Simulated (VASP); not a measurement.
# Cd3SnO (P-62m) in VASP: single point with PBE

Aim: the single point of Cd3SnO with PBE.

Everything below comes from runs of VASP 6.6.1. Logs are shortened: lines on timing, memory, paths and dates and some standing lists are left out, and cuts for length are marked.

## 1. The cell of the first run

Symmetry: P-62m, No. 189, hexagonal system. Conventional cell: a = 5.646 Å, b = 5.646 Å, c = 4.596 Å, α = 90.00°, β = 90.00°, γ = 120.00°. Within 3.1 Å of Cd (site symmetry m2m) lie 1 O at 2.31 Å and 4 Cd at 2.96 Å. Within 3.0 Å of Sn (site symmetry -62m) lie 2 O at 2.30 Å. Within 3.0 Å of O (site symmetry -62m) lie 2 Sn at 2.30 Å and 3 Cd at 2.31 Å.

The cell was generated, and may not be a known phase.

## 2. Single point, PBE

The input, INCAR:

```
SYSTEM = Cd3SnO
PREC = Accurate
ENCUT = 600
EDIFF = 1E-6
ISMEAR = 0
SIGMA = 0.15
LREAL = .False.
LASPH = .True.
NELM = 120
ALGO = Normal
ISIF = 2
LWAVE = .False.
LCHARG = .False.
GGA = PE
NBANDS = 36
GGA_COMPAT = .False.
```

The input, KPOINTS:

```
Automatic mesh
0
Gamma
  3 3 2
  0 0 0
```

The input, POSCAR:

```
Cd3SnO
1.0
    5.6464791033      0.0000000035      0.0000000000
   -2.8232395547      4.8899943437      0.0000000000
    0.0000000000      0.0000000000      4.5962734698
Cd Sn O
3 1 1
Direct
    0.5901131542      0.0000000000      0.0000000000
    0.0000000000      0.5901131542      0.0000000000
    0.4098868458      0.4098868458      0.0000000000
    0.0000000000      0.0000000000      0.5000000000
    0.0000000000      0.0000000000      0.0000000000
```

Potentials or basis: VASP PAW PBE potentials, release 64 (Cd, Sn_d, O).

Command:

```
$ cat potpaw_PBE.64/Cd/POTCAR potpaw_PBE.64/Sn_d/POTCAR potpaw_PBE.64/O/POTCAR > POTCAR
$ mpirun -np 1 vasp_std > vasp.out
```

OUTCAR:

```text
SYSTEM = Cd3SnO
   PREC = Accurate
   ENCUT = 600
   EDIFF = 1E-6
   ISMEAR = 0
   LREAL = .False.
   LASPH = .True.
   NELM = 120
   ISIF = 2
   GGA = PE

 ion  position               nearest neighbor table
   1  0.590  0.000  0.000-   5 2.31   2 2.96   3 2.96   2 2.96   3 2.96   4 3.26   4 3.26
   2  0.000  0.590  0.000-   5 2.31   3 2.96   3 2.96   1 2.96   1 2.96   4 3.26   4 3.26
   3  0.410  0.410  0.000-   5 2.31   2 2.96   2 2.96   1 2.96   1 2.96   4 3.26   4 3.26
   4  0.000  0.000  0.500-   5 2.30   5 2.30   1 3.26   1 3.26   3 3.26   3 3.26   2 3.26   2 3.26

   5  0.000  0.000  0.000-   4 2.30   4 2.30   1 2.31   3 2.31   2 2.31

  LATTYP: Found a hexagonal cell.
 ALAT       =     5.6464791033
 C/A-ratio  =     0.8140069919

  Lattice vectors:

 A1 = (   5.6464791033,   0.0000000035,   0.0000000000)
 A2 = (  -2.8232395547,   4.8899943437,   0.0000000000)
 A3 = (   0.0000000000,   0.0000000000,   4.5962734698)

Analysis of symmetry for initial positions (statically):
=====================================================================
 Subroutine PRICEL returns:
 Original cell was already a primitive cell.

 Routine SETGRP: Setting up the symmetry group for a
 hexagonal supercell.

 Subroutine GETGRP returns: Found 12 space group operations
 (whereof 12 operations were pure point group operations)
 out of a pool of 24 trial point group operations.

The static configuration has the point symmetry D_3h.

Analysis of symmetry for dynamics (positions and initial velocities):
=====================================================================
 Subroutine PRICEL returns:
 Original cell was already a primitive cell.

 Routine SETGRP: Setting up the symmetry group for a
 hexagonal supercell.

 Subroutine GETGRP returns: Found 12 space group operations
 (whereof 12 operations were pure point group operations)
 out of a pool of 24 trial point group operations.

The dynamic configuration has the point symmetry D_3h.

 Subroutine INISYM returns: Found 12 space group operations
 (whereof 12 operations are pure point group operations),
 and found     1 'primitive' translations

----------------------------------------------------------------------------------------

                                     Primitive cell

  volume of cell :     126.9089

  direct lattice vectors                    reciprocal lattice vectors
     5.646479103  0.000000003  0.000000000     0.177101514  0.102249607  0.000000000
    -2.823239555  4.889994344  0.000000000    -0.000000000  0.204499214  0.000000000
     0.000000000  0.000000000  4.596273470     0.000000000  0.000000000  0.217567559

  length of vectors
     5.646479103  5.646479103  4.596273470     0.204499214  0.204499214  0.217567559

  position of ions in fractional coordinates (direct lattice)
     0.590113154  1.000000000  0.000000000
     0.000000000  0.590113154  0.000000000
     0.409886846  0.409886846  0.000000000
     0.000000000  0.000000000  0.500000000
     0.000000000  0.000000000  0.000000000

  ion indices of the primitive-cell ions
   primitive index   ion index
                 1           1
                 2           2
                 3           3
                 4           4
                 5           5

----------------------------------------------------------------------------------------

 KPOINTS: Automatic mesh

Automatic generation of k-mesh.
 Grid dimensions read from file:
 generate k-points for:    3    3    2

 Generating k-lattice:

  Cartesian coordinates                     Fractional coordinates (reciprocal lattice)
     0.059033838  0.034083202  0.000000000     0.333333333  0.000000000  0.000000000
    -0.000000000  0.068166405  0.000000000     0.000000000  0.333333333  0.000000000
     0.000000000  0.000000000  0.108783780     0.000000000  0.000000000  0.500000000

  Length of vectors
     0.068166405  0.068166405  0.108783780

  Shift w.r.t. Gamma in fractional coordinates (k-lattice)
     0.000000000  0.000000000  0.000000000

 Subroutine IBZKPT returns following result:
 ===========================================

 Found      6 irreducible k-points:

 Following reciprocal coordinates:
            Coordinates               Weight
  0.000000  0.000000  0.000000      1.000000
  0.333333  0.000000  0.000000      6.000000
  0.333333  0.333333  0.000000      2.000000
  0.000000  0.000000  0.500000      1.000000
  0.333333  0.000000  0.500000      6.000000
  0.333333  0.333333  0.500000      2.000000
   k-points           NKPTS =      6   k-points in BZ     NKDIM =      6   number of bands    NBANDS=     36
   number of dos      NEDOS =    301   number of ions     NIONS =      5
   total plane-waves  NPLWV =  92160
   dimension x,y,z NGX =    48 NGY =   48 NGZ =   40
   dimension x,y,z NGXF=    96 NGYF=   96 NGZF=   80
   ions per type =               3   1   1
   NGX,Y,Z   is equivalent  to a cutoff of  14.13, 14.13, 14.47 a.u.
   NGXF,Y,Z  is equivalent  to a cutoff of  28.26, 28.26, 28.94 a.u.
 SYSTEM =  Cd3SnO
   PREC   = accura    normal or accurate (medium, high low for compatibility)
   ISTART =      0    job   : 0-new  1-cont  2-samecut
   ICHARG =      2    charge: 1-file 2-atom 10-const
   ISPIN  =      1    spin polarized calculation?
   LNONCOLLINEAR =      F non collinear calculations
   LSORBIT =      F    spin-orbit coupling
   LASPH  =      T    aspherical Exc in radial PAW
   ENCUT  =  600.0 eV  44.10 Ry    6.64 a.u.  11.28 11.28  9.18*2*pi/ulx,y,z
   NELM   =    120;   NELMIN=  2; NELMDL= -5     # of ELM steps
   EDIFF  = 0.1E-05   stopping-criterion for ELM
   LREAL  =      F    real-space projection
   EDIFFG = 0.1E-04   stopping-criterion for IOM
   NSW    =      0    number of steps for IOM
   IBRION =     -1    ionic relax: 0-MD 1-quasi-New 2-CG
   NFREE  =      0    steps in history (QN), initial steepest desc. (CG)
   ISIF   =      2    stress and relaxation
   ISYM   =      2    0-nonsym 1-usesym 2-fastsym
   POTIM  = 0.5000    time-step for ionic-motion
   TEBEG  =    0.0;   TEEND  =   0.0 temperature during run
   PSTRESS=    0.0 pullay stress
   NELECT =      56.0000    total number of electrons
   NUPDOWN=      -1.0000    fix difference up-down
   EMIN   =  10.00;   EMAX   =-10.00  energy-range for DOS
   EFERMI =   0.00;   METHOD = LEGACY
   ISMEAR =     0;   SIGMA  =   0.15  broadening in eV -4-tet -1-fermi 0-gaus
   EFERMI_NEDOS =   21; number of points for ismear=-14 and -15
   IALGO  =     38    algorithm
   IMIX   =      4    mixing-type and parameters
     AMIX     =   0.40;   BMIX     =  1.00
     AMIX_MAG =   1.60;   BMIX_MAG =  1.00
  volume/ion in A,a.u.               =      25.38       171.28
  Fermi-wavevector in a.u.,A,eV,Ry     =   1.246351  2.355261 21.135148  1.553390
  Thomas-Fermi vector in A             =   2.380532
   LORBIT       =      0    0 simple, 1 ext, 2 COOP (PROOUT), +10 PAW based schemes
   GGA     = PE    functional components
   LHFCALC =     F    Hartree Fock is set to
   AEXX    =    0.0000 exact exchange contribution
   IVDW    =     0    specifies the selected vdW correction
   LEPSILON=     F    determine dielectric tensor
   LRPA    =     F    only Hartree local field effects (RPA)
 non-spin polarized calculation
 Gauss-broadening in eV      SIGMA  =   0.15
  energy-cutoff  :      600.00
  volume of cell :      126.91
 maximum number of plane-waves:      4267
 NGX is ok and might be reduce to    48

 number of electron      55.9999998 magnetization

 Free energy of the ion-electron system (eV)
  ---------------------------------------------------
  ext. energy  EPLUGINS =         0.00000000
  ---------------------------------------------------
  free energy    TOTEN  =       -11.57521693 eV

  energy without entropy =      -11.54242382  energy(sigma->0) =      -11.55882037

 E-fermi :   2.5818     XC(G=0):  -9.4756

 val. band max:        2.5343577122   @ k =   0.0000   0.0000   0.0000
 cond. band min:       2.6539305910   @ k =   0.3333   0.0000   0.0000
 fundamental gap:      0.1195728788
 Fermi energy:         2.5817514657

 k-point     1 :       0.0000    0.0000    0.0000
  band No.  band energies     occupation
      1     -19.1161      2.00000
      2     -18.9007      2.00000
      3     -18.9007      2.00000
      4     -18.8876      2.00000
      5     -18.8876      2.00000
      6     -15.8595      2.00000
[... 28 lines left out ...]
     35       8.9366      0.00000
     36       9.2110      0.00000

 k-point     2 :       0.3333    0.0000    0.0000
  band No.  band energies     occupation
      1     -19.1151      2.00000
      2     -18.9007      2.00000
      3     -18.9006      2.00000
      4     -18.8875      2.00000
      5     -18.8872      2.00000
      6     -15.8388      2.00000
[... 28 lines left out ...]
     35       8.1215      0.00000
     36       8.3727      0.00000

 k-point     3 :       0.3333    0.3333    0.0000
  band No.  band energies     occupation
      1     -19.1146      2.00000
      2     -18.9006      2.00000
      3     -18.9006      2.00000
      4     -18.8872      2.00000
      5     -18.8872      2.00000
      6     -15.8284      2.00000
[... 28 lines left out ...]
     35       7.4148      0.00000
     36       8.8247      0.00000

 k-point     4 :       0.0000    0.0000    0.5000
  band No.  band energies     occupation
      1     -18.9224      2.00000
      2     -18.9052      2.00000
      3     -18.9052      2.00000
      4     -18.8873      2.00000
      5     -18.8873      2.00000
      6     -16.1179      2.00000
[... 28 lines left out ...]
     35       6.4513      0.00000
     36       7.0703      0.00000

 k-point     5 :       0.3333    0.0000    0.5000
  band No.  band energies     occupation
      1     -18.9223      2.00000
      2     -18.9056      2.00000
      3     -18.9054      2.00000
      4     -18.8873      2.00000
      5     -18.8871      2.00000
      6     -16.0978      2.00000
[... 28 lines left out ...]
     35       7.9770      0.00000
     36       8.0225      0.00000

 k-point     6 :       0.3333    0.3333    0.5000
  band No.  band energies     occupation
      1     -18.9222      2.00000
      2     -18.9056      2.00000
      3     -18.9056      2.00000
      4     -18.8871      2.00000
      5     -18.8871      2.00000
      6     -16.0877      2.00000
[... 28 lines left out ...]
     35       7.2046      0.00000
     36       7.3469      0.00000

------------------------ aborting loop because EDIFF is reached ----------------------------------------

  FORCE on cell =-STRESS in cart. coord.  units (eV):
  Direction    XX          YY          ZZ          XY          YZ          ZX
  --------------------------------------------------------------------------------------
  -------------------------------------------------------------------------------------
  Total        0.3204464      0.3204464     -0.1551954     -0.0000000      0.0000000     -0.0000000
  in kB        4.0455170      4.0455170     -1.9592840     -0.0000000      0.0000000     -0.0000000
  external PRESSURE =       2.0439167 kB  Pullay stress =       0.0000000 kB

 VOLUME and BASIS-vectors are now :
 -----------------------------------------------------------------------------
  energy-cutoff  :      600.00
  volume of cell :      126.91
      direct lattice vectors                 reciprocal lattice vectors
     5.646479103  0.000000003  0.000000000     0.177101514  0.102249607  0.000000000
    -2.823239555  4.889994344  0.000000000    -0.000000000  0.204499214  0.000000000
     0.000000000  0.000000000  4.596273470     0.000000000  0.000000000  0.217567559

 POSITION                                       TOTAL-FORCE (eV/Angst)
 -----------------------------------------------------------------------------------
      3.33206      0.00000      0.00000        -0.038910     -0.000000      0.000000
     -1.66603      2.88565      0.00000         0.019455     -0.033697      0.000000
      1.15721      2.00434      0.00000         0.019455      0.033697     -0.000000
      0.00000      0.00000      2.29814         0.000000     -0.000000      0.000000
      0.00000      0.00000      0.00000        -0.000000     -0.000000      0.000000
 -----------------------------------------------------------------------------------
    total drift:                                0.000003      0.000005     -0.000001

  FREE ENERGIE OF THE ION-ELECTRON SYSTEM (eV)
  ---------------------------------------------------
  free  energy   TOTEN  =       -11.5752169275 eV

  energy  without entropy=      -11.5424238204  energy(sigma->0) =      -11.55882037
```

It used 65 s of CPU time on 1 thread of Intel Xeon 8481C, with other jobs on the host.

What came out:

```
Free energy            : -11.5752 eV
Pressure               : 0.2 GPa
Largest force          : 0.039 eV/Å
Band gap on the k mesh : zero (bands 28 and 29 overlap by 1.58 eV)
```

Forces on the atoms (eV/Å):
```
Cd  -0.039  0.000  0.000
Cd   0.019 -0.034  0.000
Cd   0.019  0.034  0.000
Sn   0.000  0.000  0.000
O    0.000  0.000  0.000
```

Stress tensor (GPa, compression positive):
```
 0.40  0.00  0.00
 0.00  0.40  0.00
 0.00  0.00 -0.20
```

Levels at points of the mesh, in eV from the Fermi level:
```csv
k point,band 25,band 26,band 27,band 28,band 29,band 30
"(0.00, 0.00, 0.00)",-4.95,-3.45,-0.05,0.50,0.50,1.05
"(0.00, 0.00, 0.50)",-4.53,-1.65,0.34,0.34,0.43,1.38
```

Caveat: the k points lie up to 0.68 Å⁻¹ apart, too coarse for converged energies and pressures of a metal; spin-orbit coupling is left out, which moves the levels of the heavy elements.

The gap in the log of VASP goes by the Fermi energy; the results here count the filled bands.